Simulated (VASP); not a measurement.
# TaBiO (Immm) in VASP: single point with PBE

Aim: the single point of TaBiO with PBE.

Everything below comes from runs of VASP 6.6.1. Logs are shortened: lines on timing, memory, paths and dates and some standing lists are left out, and cuts for length are marked.

**1. The cell of the first run**

It takes space group Immm (No. 71, orthorhombic). Conventional cell: a = 3.867 Å, b = 5.697 Å, c = 5.805 Å, α = 90.00°, β = 90.00°, γ = 90.00°. Ta (site symmetry mmm) has 2 O at 1.93 Å within 2.6 Å. Bi (site symmetry mmm) has 6 O at 2.85 to 3.49 Å and 6 Ta at 2.90 to 3.44 Å and 2 Bi at 3.87 Å within 3.9 Å. O (site symmetry mmm) has 2 Ta at 1.93 Å within 2.6 Å.

The cell was generated, and may not be a known phase.

**2. Single point, PBE**

Contents of INCAR:

```
  ALGO = Normal
  EDIFF = 1E-6
  ENCUT = 600
  GGA = PE
  GGA_COMPAT = F
  ISIF = 2
  ISMEAR = 0
  LASPH = T
  LCHARG = F
  LREAL = F
  LWAVE = F
  NBANDS = 23
  NELM = 120
  PREC = Accurate
  SIGMA = 0.15
```

Contents of KPOINTS:

```
k-points
0
Gamma
  4 4 4
```

Contents of POSCAR:

```
TaBiO
1.0
   -2.8485360683      1.9335809977      2.9025595081
    2.8485360683     -1.9335809977      2.9025595081
    2.8485360683      1.9335809977     -2.9025595081
Ta Bi O
1 1 1
Direct
    0.5000000000      0.0000000000      0.5000000000
    0.0000000000      0.5000000000      0.5000000000
    0.0000000000      0.0000000000      0.0000000000
```

Potentials or basis: VASP PAW PBE potentials, release 64 (Ta_pv, Bi_d, O).

Launch:

```
cat potpaw_PBE.64/Ta_pv/POTCAR potpaw_PBE.64/Bi_d/POTCAR potpaw_PBE.64/O/POTCAR > POTCAR
mpirun -np 1 vasp_std > vasp.out
```

OUTCAR:

```text
EDIFF = 1E-6
   ENCUT = 600
   GGA = PE
   ISIF = 2
   ISMEAR = 0
   LASPH = T
   LREAL = F
   NELM = 120
   PREC = Accurate

 ion  position               nearest neighbor table
   1  0.500  0.000  0.500-   3 1.93   3 1.93   2 2.90   2 2.90   2 3.44   2 3.44   2 3.44   2 3.44

   2  0.000  0.500  0.500-   3 2.85   3 2.85   1 2.90   1 2.90   1 3.44   1 3.44   1 3.44   1 3.44

   3  0.000  0.000  0.000-   1 1.93   1 1.93   2 2.85   2 2.85

  LATTYP: Found a body centered orthorhombic cell.
 ALAT       =     3.8671619954
 B/A-ratio  =     1.4731920058
 C/A-ratio  =     1.5011315852

  Lattice vectors:

 A1 = (   2.8485360683,   1.9335809977,   2.9025595081)
 A2 = (  -2.8485360683,  -1.9335809977,   2.9025595081)
 A3 = (   2.8485360683,  -1.9335809977,  -2.9025595081)

Analysis of symmetry for initial positions (statically):
=====================================================================
 Subroutine PRICEL returns:
 Original cell was already a primitive cell.

 Routine SETGRP: Setting up the symmetry group for a
 body centered orthorhombic supercell.

 Subroutine GETGRP returns: Found  8 space group operations
 (whereof  8 operations were pure point group operations)
 out of a pool of  8 trial point group operations.

The static configuration has the point symmetry D_2h.

Analysis of symmetry for dynamics (positions and initial velocities):
=====================================================================
 Subroutine PRICEL returns:
 Original cell was already a primitive cell.

 Routine SETGRP: Setting up the symmetry group for a
 body centered orthorhombic supercell.

 Subroutine GETGRP returns: Found  8 space group operations
 (whereof  8 operations were pure point group operations)
 out of a pool of  8 trial point group operations.

The dynamic configuration has the point symmetry D_2h.

 Subroutine INISYM returns: Found  8 space group operations
 (whereof  8 operations are pure point group operations),
 and found     1 'primitive' translations

----------------------------------------------------------------------------------------

                                     Primitive cell

  volume of cell :      63.9477

  direct lattice vectors                    reciprocal lattice vectors
    -2.848536068  1.933580998  2.902559508     0.000000000  0.258587564  0.172261757
     2.848536068 -1.933580998  2.902559508     0.175528759  0.000000000  0.172261757
     2.848536068  1.933580998 -2.902559508     0.175528759  0.258587564  0.000000000

  length of vectors
     4.503081712  4.503081712  4.503081712     0.310711508  0.245935882  0.312534595

  position of ions in fractional coordinates (direct lattice)
     0.500000000  0.000000000  0.500000000
     0.000000000  0.500000000  0.500000000
     0.000000000  0.000000000  0.000000000

  ion indices of the primitive-cell ions
   primitive index   ion index
                 1           1
                 2           2
                 3           3

----------------------------------------------------------------------------------------

 KPOINTS: k-points

Automatic generation of k-mesh.
 Grid dimensions read from file:
 generate k-points for:    4    4    4

 Generating k-lattice:

  Cartesian coordinates                     Fractional coordinates (reciprocal lattice)
     0.000000000  0.064646891  0.043065439     0.250000000  0.000000000 -0.000000000
     0.043882190  0.000000000  0.043065439     0.000000000  0.250000000 -0.000000000
     0.043882190  0.064646891  0.000000000     0.000000000  0.000000000  0.250000000

  Length of vectors
     0.077677877  0.061483970  0.078133649

  Shift w.r.t. Gamma in fractional coordinates (k-lattice)
     0.000000000  0.000000000  0.000000000

 Subroutine IBZKPT returns following result:
 ===========================================

 Found     18 irreducible k-points:

 Following reciprocal coordinates:
            Coordinates               Weight
  0.000000  0.000000  0.000000      1.000000
  0.250000  0.000000 -0.000000      4.000000
  0.500000  0.000000 -0.000000      2.000000
  0.000000  0.250000 -0.000000      4.000000
  0.250000  0.250000 -0.000000      8.000000
  0.500000  0.250000 -0.000000      8.000000
[... 10 lines left out ...]
 -0.250000 -0.250000  0.250000      2.000000
  0.500000  0.500000  0.500000      1.000000
   k-points           NKPTS =     18   k-points in BZ     NKDIM =     18   number of bands    NBANDS=     23
   number of dos      NEDOS =    301   number of ions     NIONS =      3
   total plane-waves  NPLWV =  46656
   dimension x,y,z NGX =    36 NGY =   36 NGZ =   36
   dimension x,y,z NGXF=    72 NGYF=   72 NGZF=   72
   ions per type =               1   1   1
   NGX,Y,Z   is equivalent  to a cutoff of  13.29, 13.29, 13.29 a.u.
   NGXF,Y,Z  is equivalent  to a cutoff of  26.58, 26.58, 26.58 a.u.
 SYSTEM =  unknown system
   PREC   = accura    normal or accurate (medium, high low for compatibility)
   ISTART =      0    job   : 0-new  1-cont  2-samecut
   ICHARG =      2    charge: 1-file 2-atom 10-const
   ISPIN  =      1    spin polarized calculation?
   LNONCOLLINEAR =      F non collinear calculations
   LSORBIT =      F    spin-orbit coupling
   LASPH  =      T    aspherical Exc in radial PAW
   ENCUT  =  600.0 eV  44.10 Ry    6.64 a.u.   8.99  8.99  8.99*2*pi/ulx,y,z
   NELM   =    120;   NELMIN=  2; NELMDL= -5     # of ELM steps
   EDIFF  = 0.1E-05   stopping-criterion for ELM
   LREAL  =      F    real-space projection
   EDIFFG = 0.1E-04   stopping-criterion for IOM
   NSW    =      0    number of steps for IOM
   IBRION =     -1    ionic relax: 0-MD 1-quasi-New 2-CG
   NFREE  =      0    steps in history (QN), initial steepest desc. (CG)
   ISIF   =      2    stress and relaxation
   ISYM   =      2    0-nonsym 1-usesym 2-fastsym
   POTIM  = 0.5000    time-step for ionic-motion
   TEBEG  =    0.0;   TEEND  =   0.0 temperature during run
   PSTRESS=    0.0 pullay stress
   NELECT =      32.0000    total number of electrons
   NUPDOWN=      -1.0000    fix difference up-down
   EMIN   =  10.00;   EMAX   =-10.00  energy-range for DOS
   EFERMI =   0.00;   METHOD = LEGACY
   ISMEAR =     0;   SIGMA  =   0.15  broadening in eV -4-tet -1-fermi 0-gaus
   EFERMI_NEDOS =   21; number of points for ismear=-14 and -15
   IALGO  =     38    algorithm
   IMIX   =      4    mixing-type and parameters
     AMIX     =   0.40;   BMIX     =  1.00
     AMIX_MAG =   1.60;   BMIX_MAG =  1.00
  volume/ion in A,a.u.               =      21.32       143.85
  Fermi-wavevector in a.u.,A,eV,Ry     =   1.299720  2.456114 22.983937  1.689272
  Thomas-Fermi vector in A             =   2.430965
   LORBIT       =      0    0 simple, 1 ext, 2 COOP (PROOUT), +10 PAW based schemes
   GGA     = PE    functional components
   LHFCALC =     F    Hartree Fock is set to
   AEXX    =    0.0000 exact exchange contribution
   IVDW    =     0    specifies the selected vdW correction
   LEPSILON=     F    determine dielectric tensor
   LRPA    =     F    only Hartree local field effects (RPA)
 non-spin polarized calculation
 Gauss-broadening in eV      SIGMA  =   0.15
  energy-cutoff  :      600.00
  volume of cell :       63.95
 maximum number of plane-waves:      2156
   NGX = 17   NGY = 17   NGZ = 17

 number of electron      32.0000004 magnetization

 Free energy of the ion-electron system (eV)
  ---------------------------------------------------
  ext. energy  EPLUGINS =         0.00000000
  ---------------------------------------------------
  free energy    TOTEN  =       -22.41805045 eV

  energy without entropy =      -22.39642687  energy(sigma->0) =      -22.40723866

 E-fermi :   5.7191     XC(G=0): -10.5350

 val. band max:        5.7118130557   @ k =   0.5000   0.5000   0.5000
 cond. band min:       5.7374680908   @ k =   0.2500  -0.2500   0.2500
 fundamental gap:      0.0256550351
 Fermi energy:         5.7191413088

 k-point     1 :       0.0000    0.0000    0.0000
  band No.  band energies     occupation
      1     -29.9935      2.00000
      2     -29.7527      2.00000
      3     -29.7160      2.00000
      4     -16.9533      2.00000
      5     -16.9059      2.00000
      6     -16.8524      2.00000
[... 15 lines left out ...]
     22      12.1908      0.00000
     23      13.5239      0.00000

 k-point     2 :       0.2500    0.0000   -0.0000
  band No.  band energies     occupation
      1     -30.0699      2.00000
      2     -29.7541      2.00000
      3     -29.7146      2.00000
      4     -16.9409      2.00000
      5     -16.9111      2.00000
      6     -16.8452      2.00000
[... 15 lines left out ...]
     22      11.2341      0.00000
     23      12.1569      0.00000

 k-point     3 :       0.5000    0.0000   -0.0000
  band No.  band energies     occupation
      1     -30.1443      2.00000
      2     -29.7556      2.00000
      3     -29.7132      2.00000
      4     -16.9296      2.00000
      5     -16.9165      2.00000
      6     -16.8377      2.00000
[... 15 lines left out ...]
     22      10.1381      0.00000
     23      13.4247      0.00000

 k-point     4 :       0.0000    0.2500   -0.0000
  band No.  band energies     occupation
      1     -29.9942      2.00000
      2     -29.7572      2.00000
      3     -29.7177      2.00000
      4     -16.9459      2.00000
      5     -16.9036      2.00000
      6     -16.8462      2.00000
[... 15 lines left out ...]
     22      11.2051      0.00000
     23      13.2275      0.00000

 k-point     5 :       0.2500    0.2500   -0.0000
  band No.  band energies     occupation
      1     -30.0705      2.00000
      2     -29.7586      2.00000
      3     -29.7162      2.00000
      4     -16.9358      2.00000
      5     -16.9098      2.00000
      6     -16.8390      2.00000
[... 15 lines left out ...]
     22      12.1750      0.00000
     23      13.6216      0.00000

 k-point     6 :       0.5000    0.2500   -0.0000
  band No.  band energies     occupation
      1     -30.1441      2.00000
      2     -29.7528      2.00000
      3     -29.7131      2.00000
      4     -16.9293      2.00000
      5     -16.9176      2.00000
      6     -16.8395      2.00000
[... 15 lines left out ...]
     22      11.5902      0.00000
     23      12.6788      0.00000

 k-point     7 :      -0.2500    0.2500    0.0000
  band No.  band energies     occupation
      1     -30.0698      2.00000
      2     -29.7514      2.00000
      3     -29.7146      2.00000
      4     -16.9378      2.00000
      5     -16.9114      2.00000
      6     -16.8466      2.00000
[... 197 lines left out ...]
     22      12.4808      0.00000
     23      13.3504      0.00000

 k-point    15 :       0.2500   -0.2500    0.2500
  band No.  band energies     occupation
      1     -30.1442      2.00000
      2     -29.7501      2.00000
      3     -29.7131      2.00000
      4     -16.9367      2.00000
      5     -16.9159      2.00000
      6     -16.8401      2.00000
[... 15 lines left out ...]
     22      10.5421      0.00000
     23      13.6767      0.00000

 k-point    16 :       0.5000   -0.2500    0.2500
  band No.  band energies     occupation
      1     -30.0710      2.00000
      2     -29.7575      2.00000
      3     -29.7178      2.00000
      4     -16.9482      2.00000
      5     -16.9075      2.00000
      6     -16.8344      2.00000
[... 15 lines left out ...]
     22      12.8830      0.00000
     23      13.5650      0.00000

 k-point    17 :      -0.2500   -0.2500    0.2500
  band No.  band energies     occupation
      1     -29.9948      2.00000
      2     -29.7615      2.00000
      3     -29.7193      2.00000
      4     -16.9574      2.00000
      5     -16.9023      2.00000
      6     -16.8398      2.00000
[... 15 lines left out ...]
     22      12.9772      0.00000
     23      13.2268      0.00000

 k-point    18 :       0.5000    0.5000    0.5000
  band No.  band energies     occupation
      1     -29.9958      2.00000
      2     -29.7594      2.00000
      3     -29.7223      2.00000
      4     -16.9702      2.00000
      5     -16.8987      2.00000
      6     -16.8382      2.00000
[... 15 lines left out ...]
     22      12.4947      0.00000
     23      12.8138      0.00000

------------------------ aborting loop because EDIFF is reached ----------------------------------------

  FORCE on cell =-STRESS in cart. coord.  units (eV):
  Direction    XX          YY          ZZ          XY          YZ          ZX
  --------------------------------------------------------------------------------------
  -------------------------------------------------------------------------------------
  Total       -0.0405476      0.2983230     -0.0334815      0.0000000      0.0000000      0.0000000
  in kB       -1.0158989      7.4743268     -0.8388618      0.0000000      0.0000000      0.0000000
  external PRESSURE =       1.8731887 kB  Pullay stress =       0.0000000 kB

 VOLUME and BASIS-vectors are now :
 -----------------------------------------------------------------------------
  energy-cutoff  :      600.00
  volume of cell :       63.95
      direct lattice vectors                 reciprocal lattice vectors
    -2.848536068  1.933580998  2.902559508     0.000000000  0.258587564  0.172261757
     2.848536068 -1.933580998  2.902559508     0.175528759  0.000000000  0.172261757
     2.848536068  1.933580998 -2.902559508     0.175528759  0.258587564  0.000000000

 POSITION                                       TOTAL-FORCE (eV/Angst)
 -----------------------------------------------------------------------------------
      0.00000      1.93358      0.00000         0.000000      0.000000     -0.000000
      2.84854      0.00000      0.00000        -0.000000     -0.000000      0.000000
      0.00000      0.00000      0.00000        -0.000000      0.000000      0.000000
 -----------------------------------------------------------------------------------
    total drift:                                0.000000      0.000000     -0.000000

  FREE ENERGIE OF THE ION-ELECTRON SYSTEM (eV)
  ---------------------------------------------------
  free  energy   TOTEN  =       -22.4180504549 eV

  energy  without entropy=      -22.3964268723  energy(sigma->0) =      -22.40723866
```

It took 18 s on 1 thread of Intel Xeon 8481C, shared host; peak memory 0.22 GiB.

What came out:

- Free energy: -22.4181 eV
- Pressure: 0.2 GPa
- Band gap on the k mesh: zero (bands 16 and 17 overlap by 0.37 eV)

Levels at points of the mesh, in eV from the Fermi level:
```csv
k point,band 12,band 13,band 14,band 15,band 16,band 17,band 18,band 19,band 20,band 21
"(0.00, 0.00, 0.00)",-4.31,-3.96,-1.06,0.04,0.06,0.07,0.09,1.36,1.71,2.31
"(0.50, 0.00, 0.00)",-6.49,-6.14,-3.54,-2.47,-0.43,2.61,2.78,2.95,3.80,4.24
"(0.00, 0.50, 0.00)",-4.33,-3.99,-3.97,-2.11,-1.00,0.56,0.61,3.93,4.02,4.54
"(0.50, 0.50, 0.00)",-5.65,-5.16,-2.93,-1.09,-0.45,0.10,0.22,1.51,3.42,3.56
"(0.50, 0.50, 0.50)",-5.31,-4.10,-1.07,-0.13,-0.01,0.58,0.63,0.94,1.30,1.68
```

Caveat: the k points lie up to 0.49 Å⁻¹ apart; spin-orbit coupling is left out, which moves the levels of the heavy elements.

The gap in the log of VASP goes by the Fermi energy; the results here count the filled bands.